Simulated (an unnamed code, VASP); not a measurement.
## One calculation of MoS2, two programs

```
Mo S
1.0
     1.60231    0.92510    6.20391
    -1.60231    0.92510    6.20391
     0.00000   -1.85019    6.20391
Mo S
1 2
Direct
  0.00000 0.00000 0.00000
  0.74840 0.74840 0.74840
  0.58490 0.58490 0.58490
```

Change from the starting cell: volume scaled by 1.04.

Alike in both runs: task single point; functional PBE; k mesh 13 × 13 × 13; occupations fermi-dirac, width 0.05 eV; no spin polarisation.

|  | VASP | unnamed code |
| --- | --- | --- |
| version | VASP 6.6.1 | unnamed code |
| potentials or method | VASP PAW PBE potentials, release 64 (Mo_sv, S), cutoff 520 eV | all-electron LAPW, scalar-relativistic |

```csv
,VASP,unnamed code,unnamed code less VASP
pressure (GPa),2.7,2.9,+0.15
"traceless stress, the component that is largest in VASP (GPa)",4.07,4.10,+0.037
rms of the force components (eV/Å),0.270,0.278,+0.0075
```

Atom by atom the forces differ by 0.008 eV/Å (rms over components). The unnamed code ran all-electron here, and VASP with PAW potentials.

How long it took:

- unnamed code: 135 s of wall time on 1 thread of an Intel Xeon Platinum 8488C (Sapphire Rapids), started by `dft run input.yaml --threads 1 --pin off --max-ram 4096MiB --backend cpu --events-out ev --progress --plain --runs-dir out`.

Each time is that of a single run on a shared host, so it is rough. A run may also have computed things that aren't shown. The unnamed code was a development build. These times show the scale of the cost.
